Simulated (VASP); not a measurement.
**SiGeN: single point with PBE+D3(BJ)**

The system is SiGeN, a slab with vacuum.

```xyz
3
Lattice="3.9207 0.0000 0.0000 -1.9603 3.3954 0.0000 0.0000 0.0000 16.0880" Properties=species:S:1:pos:R:3 pbc="T T T"
Si    0.0000    2.2636    4.5880
Ge    1.9603    1.1318    4.0000
N     0.0000    3.3954    5.7827
```

| Item | Value |
| --- | --- |
| Program | VASP 6.6.1 |
| Task | single point |
| Functional | PBE |
| Dispersion | D3(BJ) |
| Potentials or basis | VASP PAW PBE potentials, release 64 (Si, Ge_d, N) |
| Cutoff | 520 eV |
| k mesh | 9 × 9 × 1 |
| Occupations | gaussian, width 0.1 eV |
| Spin | collinear spin, ferromagnetic start |
| Starting moments | [0.0, 0.0, 3.0] μB |

```
Largest force                                         : 1.520 eV/Å
Net moment                                            : 0.81 μB per cell
Site moments                                          : Si +0.02; Ge +0.11; N +0.36 μB
Valence electrons inside the program's atomic spheres : Si 1.74; Ge 12.46; N 3.59
Dispersion energy per atom                            : -0.129 eV
```

Forces in eV/Å, atoms in the order of the input:
```
Si   0.000 -1.089 -0.164
Ge   0.000 -0.429  0.093
N    0.000  1.518  0.071
```

Levels at points of the mesh, in eV from the Fermi level:
Spin up:
```csv
k point,band 8,band 9,band 10,band 11,band 12,band 13,band 14,band 15,band 16,band 17
"(0.00, 0.00, 0.00)",-2.96,-2.65,-1.57,-1.38,-0.62,2.36,3.60,3.80,4.75,5.42
```
Spin down:
```
           k point  band 8  band 9  band 10  band 11  band 12  band 13  band 14  band 15
(0.00, 0.00, 0.00)   -2.69   -2.27    -1.07    -0.72    -0.38     2.59     3.83     3.95
```

It took 9.2 min on 1 thread of Oxide Virtual Turin-like Processor (shared host), peak memory 0.48 GiB.
